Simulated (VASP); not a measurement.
Here is a VASP 6.6.1 calculation.

The input INCAR:

```
PREC     = Accurate       # precision mode
ENCUT    = 500            # plane-wave cutoff, eV
EDIFF    = 1E-7           # SCF threshold, eV
ISMEAR   = -1             # smearing method
SIGMA    = 0.1            # smearing width, eV
LREAL    = False          # projectors in reciprocal space
LASPH    = True           # aspherical terms in the spheres
NELM     = 120            # most SCF steps
ALGO     = Normal         # electronic algorithm
ISIF     = 3              # what is computed and relaxed
LWAVE    = False          # write WAVECAR
LCHARG   = False          # write CHGCAR
GGA      = PE             # functional
IBRION   = 2              # ionic algorithm
NSW      = 60             # ionic steps
EDIFFG   = -0.01          # ionic threshold
GGA_COMPAT= False        
NELMIN   = 4
```

KPOINTS

```
Automatic mesh
0
Gamma
  8 8 8
```

Contents of POSCAR:

```
CaSe
1.0
    0.0000000000      2.9476520000      2.9476520000
    2.9476520000      0.0000000000      2.9476520000
    2.9476520000      2.9476520000      0.0000000000
Ca Se
1 1
Direct
    0.0000000000      0.0000000000      0.0000000000
    0.5000000000      0.5000000000      0.5000000000
```

Potentials or basis: VASP PAW PBE potentials, release 64 (Ca_sv, Se).

The run is started by

```bash
$ cat potpaw_PBE.64/Ca_sv/POTCAR potpaw_PBE.64/Se/POTCAR > POTCAR
$ mpirun -np 1 vasp_std > vasp.out
```

Question: What does it give for the relaxed cell?

Answer: a = 4.218 Å, b = 4.218 Å, c = 4.218 Å, α = 60.00°, β = 60.00°, γ = 60.00°.

Question: Predict the relaxed volume.

Answer: 26.52 Å³/atom.

Step by step:
```tsv
step	energy change (eV)	largest force (eV/Å)	pressure (GPa)	volume (Å³)
1	0.0000	0.0000	1.80	51.22
2	-0.0097	0.0000	-0.30	53.39
3	-0.0100	0.0000	0.00	53.05
```

PBE usually gives volumes a little too large and moduli too small. Zero-point motion and thermal expansion aren't in these numbers.

The PBE cell relaxation behind this (2 atoms in its input) needed 87 s on one MPI rank of Intel Xeon 8259CL. The host was shared with other jobs, which can slow a run.
